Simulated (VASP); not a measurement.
# In3Sb (P6/mmm) in VASP: notebook, part 2 of 2

VASP 6.6.1. The steps go on from the part before.

### 3 Single point, PBE

This run uses another cell than the first one, of 38.30 Å³/atom.

The input, INCAR:

```
SYSTEM = In3Sb
PREC = Accurate ; ENCUT = 520
EDIFF = 1E-6 ; ISMEAR = 0
SIGMA = 0.1 ; LREAL = .False.
LASPH = .True. ; NELM = 80
ALGO = Fast ; ISIF = 2
LWAVE = .False. ; LCHARG = .True.
GGA = PE ; LELF = .True.
LVHAR = .True. ; NBANDS = 30
```

The input, KPOINTS:

```
Automatic mesh
0
Gamma
  12 12 8
  0 0 0
```

The input, POSCAR:

```
In3Sb
1.0
    5.5820235240      0.0000000000      0.0000000000
   -2.7910117620      4.8341741763      0.0000000000
    0.0000000000      0.0000000000      5.6768223039
In Sb
3 1
Direct
    0.3333333333      0.6666666667      0.0000000000
    0.6666666667      0.3333333333      0.0000000000
    0.0000000000      0.0000000000      0.0000000000
    0.0000000000      0.0000000000      0.5000000000
```

Potentials or basis: VASP PAW PBE potentials, release 64 (In_d, Sb).

On the command line:

```
$ cat potpaw_PBE.64/In_d/POTCAR potpaw_PBE.64/Sb/POTCAR > POTCAR
$ mpirun -np 1 vasp_std > vasp.out
```

OUTCAR:

```text
SYSTEM = In3Sb
   PREC = Accurate
   ENCUT = 520
   EDIFF = 1E-6
   ISMEAR = 0
   LREAL = .False.
   LASPH = .True.
   NELM = 80
   ISIF = 2
   GGA = PE

 ion  position               nearest neighbor table
   1  0.333  0.667  0.000-   2 3.22   3 3.22   2 3.22   3 3.22   3 3.22   2 3.22
   2  0.667  0.333  0.000-   1 3.22   3 3.22   1 3.22   3 3.22   3 3.22   1 3.22
   3  0.000  0.000  0.000-   4 2.84   4 2.84   1 3.22   2 3.22   1 3.22   2 3.22   2 3.22   1 3.22

   4  0.000  0.000  0.500-   3 2.84   3 2.84

  LATTYP: Found a hexagonal cell.
 ALAT       =     5.5820235240
 C/A-ratio  =     1.0169828700

  Lattice vectors:

 A1 = (   5.5820235240,   0.0000000000,   0.0000000000)
 A2 = (  -2.7910117620,   4.8341741763,   0.0000000000)
 A3 = (   0.0000000000,   0.0000000000,   5.6768223039)

Analysis of symmetry for initial positions (statically):
=====================================================================
 Subroutine PRICEL returns:
 Original cell was already a primitive cell.

 Routine SETGRP: Setting up the symmetry group for a
 hexagonal supercell.

 Subroutine GETGRP returns: Found 24 space group operations
 (whereof 24 operations were pure point group operations)
 out of a pool of 24 trial point group operations.

The static configuration has the point symmetry D_6h.

Analysis of symmetry for dynamics (positions and initial velocities):
=====================================================================
 Subroutine PRICEL returns:
 Original cell was already a primitive cell.

 Routine SETGRP: Setting up the symmetry group for a
 hexagonal supercell.

 Subroutine GETGRP returns: Found 24 space group operations
 (whereof 24 operations were pure point group operations)
 out of a pool of 24 trial point group operations.

The dynamic configuration has the point symmetry D_6h.

 Subroutine INISYM returns: Found 24 space group operations
 (whereof 24 operations are pure point group operations),
 and found     1 'primitive' translations

----------------------------------------------------------------------------------------

                                     Primitive cell

  volume of cell :     153.1861

  direct lattice vectors                    reciprocal lattice vectors
     5.582023524  0.000000000  0.000000000     0.179146504  0.103430282  0.000000000
    -2.791011762  4.834174176  0.000000000     0.000000000  0.206860565  0.000000000
     0.000000000  0.000000000  5.676822304     0.000000000  0.000000000  0.176154889

  length of vectors
     5.582023524  5.582023524  5.676822304     0.206860565  0.206860565  0.176154889

  position of ions in fractional coordinates (direct lattice)
     0.333333333  0.666666667  0.000000000
     0.666666667  0.333333333  0.000000000
     0.000000000  0.000000000  0.000000000
     0.000000000  0.000000000  0.500000000

  ion indices of the primitive-cell ions
   primitive index   ion index
                 1           1
                 2           2
                 3           3
                 4           4

----------------------------------------------------------------------------------------

 KPOINTS: Automatic mesh

Automatic generation of k-mesh.
 Grid dimensions read from file:
 generate k-points for:   12   12    8

 Generating k-lattice:

  Cartesian coordinates                     Fractional coordinates (reciprocal lattice)
     0.014928875  0.008619190  0.000000000     0.083333333 -0.000000000  0.000000000
     0.000000000  0.017238380  0.000000000     0.000000000  0.083333333  0.000000000
     0.000000000  0.000000000  0.022019361     0.000000000  0.000000000  0.125000000

  Length of vectors
     0.017238380  0.017238380  0.022019361

  Shift w.r.t. Gamma in fractional coordinates (k-lattice)
     0.000000000  0.000000000  0.000000000

 Subroutine IBZKPT returns following result:
 ===========================================

 Found     95 irreducible k-points:

 Following reciprocal coordinates:
            Coordinates               Weight
  0.000000  0.000000  0.000000      1.000000
  0.083333  0.000000  0.000000      6.000000
  0.166667  0.000000  0.000000      6.000000
  0.250000  0.000000  0.000000      6.000000
  0.333333  0.000000  0.000000      6.000000
  0.416667  0.000000  0.000000      6.000000
[... 16 lines left out ...]
  0.250000  0.000000  0.125000     12.000000
  0.333333  0.000000  0.125000     12.000000
 [... further k-points ...]
   k-points           NKPTS =     95   k-points in BZ     NKDIM =     95   number of bands    NBANDS=     30
   number of dos      NEDOS =    301   number of ions     NIONS =      4
   total plane-waves  NPLWV =  74088
   dimension x,y,z NGX =    42 NGY =   42 NGZ =   42
   dimension x,y,z NGXF=    84 NGYF=   84 NGZF=   84
   ions per type =               3   1
   NGX,Y,Z   is equivalent  to a cutoff of  12.51, 12.51, 12.30 a.u.
   NGXF,Y,Z  is equivalent  to a cutoff of  25.02, 25.02, 24.60 a.u.
 SYSTEM =  In3Sb
   PREC   = accura    normal or accurate (medium, high low for compatibility)
   ISTART =      0    job   : 0-new  1-cont  2-samecut
   ICHARG =      2    charge: 1-file 2-atom 10-const
   ISPIN  =      1    spin polarized calculation?
   LNONCOLLINEAR =      F non collinear calculations
   LSORBIT =      F    spin-orbit coupling
   LASPH  =      T    aspherical Exc in radial PAW
   ENCUT  =  520.0 eV  38.22 Ry    6.18 a.u.  10.38 10.38 10.56*2*pi/ulx,y,z
   NELM   =     80;   NELMIN=  2; NELMDL= -5     # of ELM steps
   EDIFF  = 0.1E-05   stopping-criterion for ELM
   LREAL  =      F    real-space projection
   EDIFFG = 0.1E-04   stopping-criterion for IOM
   NSW    =      0    number of steps for IOM
   IBRION =     -1    ionic relax: 0-MD 1-quasi-New 2-CG
   NFREE  =      0    steps in history (QN), initial steepest desc. (CG)
   ISIF   =      2    stress and relaxation
   ISYM   =      2    0-nonsym 1-usesym 2-fastsym
   POTIM  = 0.5000    time-step for ionic-motion
   TEBEG  =    0.0;   TEEND  =   0.0 temperature during run
   PSTRESS=    0.0 pullay stress
   NELECT =      44.0000    total number of electrons
   NUPDOWN=      -1.0000    fix difference up-down
   EMIN   =  10.00;   EMAX   =-10.00  energy-range for DOS
   EFERMI =   0.00;   METHOD = LEGACY
   ISMEAR =     0;   SIGMA  =   0.10  broadening in eV -4-tet -1-fermi 0-gaus
   EFERMI_NEDOS =   21; number of points for ismear=-14 and -15
   IALGO  =     68    algorithm
   IMIX   =      4    mixing-type and parameters
     AMIX     =   0.40;   BMIX     =  1.00
     AMIX_MAG =   1.60;   BMIX_MAG =  1.00
  volume/ion in A,a.u.               =      38.30       258.44
  Fermi-wavevector in a.u.,A,eV,Ry     =   1.080155  2.041196 15.874383  1.166734
  Thomas-Fermi vector in A             =   2.216138
   LORBIT       =      0    0 simple, 1 ext, 2 COOP (PROOUT), +10 PAW based schemes
   GGA     = PE    functional components
   LHFCALC =     F    Hartree Fock is set to
   AEXX    =    0.0000 exact exchange contribution
   IVDW    =     0    specifies the selected vdW correction
   LEPSILON=     F    determine dielectric tensor
   LRPA    =     F    only Hartree local field effects (RPA)
 non-spin polarized calculation
 RMM-DIIS sequential band-by-band and
 Gauss-broadening in eV      SIGMA  =   0.10
  energy-cutoff  :      520.00
  volume of cell :      153.19
 maximum number of plane-waves:      4162
 NGX is ok and might be reduce to    42
   NGX = 21   NGY = 21   NGZ = 21

 number of electron      43.9999968 magnetization

 Free energy of the ion-electron system (eV)
  ---------------------------------------------------
  ext. energy  EPLUGINS =         0.00000000
  ---------------------------------------------------
  free energy    TOTEN  =       -10.35008906 eV

  energy without entropy =      -10.34433431  energy(sigma->0) =      -10.34721169

 E-fermi :   3.9003     XC(G=0):  -8.3107

 val. band max:        3.8752725925   @ k =   0.1667   0.0833   0.5000
 cond. band min:       3.9100217006   @ k =   0.1667   0.0000   0.5000
 fundamental gap:      0.0347491081
 Fermi energy:         3.9003024950

 k-point     1 :       0.0000    0.0000    0.0000
  band No.  band energies     occupation
      1     -10.9423      2.00000
      2     -10.8126      2.00000
      3     -10.8126      2.00000
      4     -10.7774      2.00000
      5     -10.7774      2.00000
      6     -10.7228      2.00000
[... 781 lines left out ...]
     29       9.6674      0.00000
     30       9.7280      0.00000

 [... further k-points ...]

------------------------ aborting loop because EDIFF is reached ----------------------------------------

  FORCE on cell =-STRESS in cart. coord.  units (eV):
  Direction    XX          YY          ZZ          XY          YZ          ZX
  --------------------------------------------------------------------------------------
  -------------------------------------------------------------------------------------
  Total       -0.0249347     -0.0249347     -0.0416971     -0.0000000     -0.0000000      0.0000000
  in kB       -0.2607926     -0.2607926     -0.4361108     -0.0000000     -0.0000000      0.0000000
  external PRESSURE =      -0.3192320 kB  Pullay stress =       0.0000000 kB

 VOLUME and BASIS-vectors are now :
 -----------------------------------------------------------------------------
  energy-cutoff  :      520.00
  volume of cell :      153.19
      direct lattice vectors                 reciprocal lattice vectors
     5.582023524  0.000000000  0.000000000     0.179146504  0.103430282  0.000000000
    -2.791011762  4.834174176  0.000000000     0.000000000  0.206860565  0.000000000
     0.000000000  0.000000000  5.676822304     0.000000000  0.000000000  0.176154889

 POSITION                                       TOTAL-FORCE (eV/Angst)
 -----------------------------------------------------------------------------------
     -0.00000      3.22278      0.00000        -0.000000     -0.000000      0.000000
      2.79101      1.61139      0.00000         0.000000      0.000000      0.000000
      0.00000      0.00000      0.00000        -0.000000      0.000000      0.000000
      0.00000      0.00000      2.83841        -0.000000      0.000000      0.000000
 -----------------------------------------------------------------------------------
    total drift:                               -0.000000      0.000000      0.000000

  FREE ENERGIE OF THE ION-ELECTRON SYSTEM (eV)
  ---------------------------------------------------
  free  energy   TOTEN  =       -10.3500890629 eV

  energy  without entropy=      -10.3443343096  energy(sigma->0) =      -10.34721169
```

OSZICAR:

```text
N       E                     dE             d eps       ncg     rms          rms(c)
DAV:   1     0.386818976537E+03    0.38682E+03   -0.20009E+04  5700   0.161E+03
DAV:   2     0.263528737758E+02   -0.36047E+03   -0.35349E+03  5736   0.408E+02
DAV:   3    -0.893986925609E+01   -0.35293E+02   -0.34628E+02  6770   0.150E+02
DAV:   4    -0.104517738340E+02   -0.15119E+01   -0.15099E+01  6582   0.349E+01
DAV:   5    -0.105495826034E+02   -0.97809E-01   -0.97804E-01  9392   0.731E+00    0.414E+00
RMM:   6    -0.103745712040E+02    0.17501E+00   -0.26799E-01  6140   0.418E+00    0.232E+00
RMM:   7    -0.103528935877E+02    0.21678E-01   -0.35574E-02  6982   0.142E+00    0.112E+00
RMM:   8    -0.103492155950E+02    0.36780E-02   -0.26066E-02  6945   0.977E-01    0.175E-01
RMM:   9    -0.103497368047E+02   -0.52121E-03   -0.56905E-03  7442   0.796E-01    0.101E-01
RMM:  10    -0.103500111774E+02   -0.27437E-03   -0.25489E-03  9338   0.323E-01    0.116E-01
RMM:  11    -0.103500685266E+02   -0.57349E-04   -0.33464E-04  9027   0.113E-01    0.828E-02
RMM:  12    -0.103500884568E+02   -0.19930E-04   -0.87693E-05  7878   0.597E-02    0.366E-02
RMM:  13    -0.103500883024E+02    0.15436E-06   -0.32278E-05  8495   0.391E-02    0.756E-03
RMM:  14    -0.103500890629E+02   -0.76042E-06   -0.98159E-06  6425   0.165E-02
   1 F= -.10350089E+02 E0= -.10347212E+02  d E =-.575475E-02
```

It took 13 min on 1 thread of Intel Xeon 8259CL, shared host; peak memory 0.52 GiB.

What came out:

```yaml
Free_energy: -10.3501 eV
Pressure: 0.0 GPa
Band_gap_on_the_k_mesh: zero (bands 22 and 23 overlap by 0.90 eV)
```

Caveat: spin-orbit coupling is left out, which moves the levels of the heavy elements.

The gap in the log of VASP goes by the Fermi energy; the results here count the filled bands.